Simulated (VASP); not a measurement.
Here is a VASP 6.6.1 calculation.

Contents of INCAR:

```
SYSTEM = FeCo
PREC = Accurate
ENCUT = 600
EDIFF = 1E-8
ISMEAR = -1
SIGMA = 0.05
LREAL = .FALSE.
LASPH = .TRUE.
NELM = 200
ALGO = Normal
ISIF = 2
LWAVE = .FALSE.
LCHARG = .FALSE.
ISPIN = 2
MAGMOM = 2.7 1.8
LORBIT = 11
LMAXMIX = 4
GGA = PS
IBRION = 8
NSW = 1
GGA_COMPAT = .FALSE.
```

Contents of KPOINTS:

```
regular mesh
0
G
  12 12 12
  0 0 0
```

Contents of POSCAR:

```
FeCo
1.0
    2.8020205688      0.0000000000      0.0000000000
    0.0000000000      2.8020205688      0.0000000000
    0.0000000000      0.0000000000      2.8020205688
Fe Co
1 1
Direct
    0.5000000000      0.5000000000      0.5000000000
    0.0000000000      0.0000000000      0.0000000000
```

Potentials or basis: VASP PAW PBE potentials, release 64 (Fe, Co).

The run is started by

```console
$ cat potpaw_PBE.64/Fe/POTCAR potpaw_PBE.64/Co/POTCAR > POTCAR
$ mpirun -np 1 vasp_std > vasp.out
```

Predict the highest phonon frequency at Γ.

253 cm⁻¹.

Estimate the net moment.

4.48 μB per cell.

Phonon frequencies in cm⁻¹ (negative: imaginary):
| q point | frequencies |
| --- | --- |
| (0.000, 0.000, 0.000) | 0 0 0 253 253 253 |

Cost: the PBEsol phonon run behind this took 14 min (wall time) on one MPI rank of virtual AMD Turin. The host was shared with other jobs, which can slow a run.
